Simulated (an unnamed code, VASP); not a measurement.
**Two plane-wave programs on HfBeC2N**

```
Hf Be C N
1.0
     3.28690    0.00000    0.00000
     0.00000    3.28690    0.00000
     0.00000    0.00000    4.36047
Hf Be C N
1 1 2 1
Direct
  0.50000 0.50000 0.50000
  0.00000 0.00000 0.00000
  0.50000 0.00000 0.00000
  0.00000 0.50000 0.00000
  0.00000 0.00000 0.50000
```

Alike in both runs: functional PBE; k mesh 12 × 12 × 10; occupations gaussian, width 0.1 eV; no spin polarisation.

The unnamed code relaxed the structure, and its values are those at the end. VASP's run is a single point on that final structure, the one shown.

|  | VASP | unnamed code |
| --- | --- | --- |
| version | VASP 6.6.1 | unnamed code |
| potentials or method | VASP PAW PBE potentials, release 64 (Hf_pv, Be, C, N) | scalar-relativistic, plane waves, PAW |
| plane-wave cutoff (eV) | 520 | 420 |
| valence electrons in the cell | 25 | 41 |

```csv
,VASP,unnamed code,unnamed code less VASP
gap on the k mesh at the Fermi level (eV),none,none,-
pressure (GPa),-1.3,0.0,+1.28
```

A gap of «none» marks a metal or a gap that the smearing closes. The functional is the same, so the differences come from potentials, cutoffs and numerics. VASP's potentials hold 25 valence electrons a cell and the unnamed code's 41, so a difference there can come from the potentials and not from the codes.

Spin-orbit coupling is off throughout.

Cost of the runs:

- unnamed code: 122 s of wall time on 1 thread of an Intel Xeon Platinum 8488C (Sapphire Rapids), started by `dft run input.yaml --threads 1 --pin off --max-ram 2048MiB --backend cpu --events-out ev --progress --plain --runs-dir out`.

Each time is that of a single run on a host shared with other jobs, which can slow it. The unnamed code's time covers its whole relaxation, of 15 steps. The unnamed code was a development build. These times show the scale of the cost.
